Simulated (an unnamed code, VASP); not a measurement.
Cl in VASP and in the unnamed code

INCAR

```
PREC = Accurate
ENCUT = 520
EDIFF = 1E-6
ISMEAR = -1
SIGMA = 0.1
LREAL = F
LASPH = T
NELM = 100
ALGO = Normal
ISIF = 2
LWAVE = F
LCHARG = T
GGA = PE
LELF = T
LVHAR = T
NBANDS = 14
```

File KPOINTS:

```
Automatic mesh
0
Gamma
  11 11 11
```

POSCAR

```
Cl
1.0
    0.0000000000      3.0083322131      3.0083322131
    3.0083322131      0.0000000000      3.0083322131
    3.0083322131      3.0083322131      0.0000000000
Cl
2
Direct
   -0.1250000000     -0.1250000000     -0.1250000000
    0.1250000000      0.1250000000      0.1250000000
```

Input for the unnamed code:

```yaml
crystal:
  lattice:
    - [0.0, 3.0083322131, 3.0083322131]
    - [3.0083322131, 0.0, 3.0083322131]
    - [3.0083322131, 3.0083322131, 0.0]
  atoms:
    - { symbol: Cl, position: [-0.125, -0.125, -0.125] }
    - { symbol: Cl, position: [0.125, 0.125, 0.125] }
kpoints:
  mp_grid: { grid: [11, 11, 11] }
scf:
  occupations: { method: fermi_dirac, width: 0.1 }
hamiltonian:
  xc: pbe
  pseudopotentials: { kind: all_electron, lapw: { basis_error: 0.001 } }
output:
  forces: true
  stress: true
  eigenvalues: true
  populations: true
```

Change from the starting cell: volume scaled by 0.8, LAPW.

Alike in both runs: task single point; functional PBE; k mesh 11 × 11 × 11; occupations fermi-dirac, width 0.1 eV; no spin polarisation.

|  | VASP | unnamed code |
| --- | --- | --- |
| version | VASP 6.6.1 | unnamed code |
| potentials or method | VASP PAW PBE potentials, release 64 (Cl), cutoff 520 eV | all-electron LAPW, scalar-relativistic |

The unnamed code gave:

```
pressure (GPa) : 6.6
```

Q: Which values does VASP return?

A: Pressure (GPa): 6.5.

The unnamed code ran all-electron here, and VASP with PAW potentials.

Run times:

|  | VASP | unnamed code |
| --- | --- | --- |
| wall time | not given | 8 s |
| run on | 1 core | 1 thread |
| processor | Intel Xeon Platinum 8375C (Ice Lake) | Arm Neoverse V1 |
| launch command | `mpirun -np 1 vasp_std > vasp.out` | `dft run input.yaml --threads 1 --pin off --max-ram 2048MiB --backend cpu --events-out ev --progress --plain --runs-dir out` |

Each time is that of a single run on a shared host, so it is rough. A time includes anything else that the run computed. The unnamed code was a development build. These times show the scale of the cost.
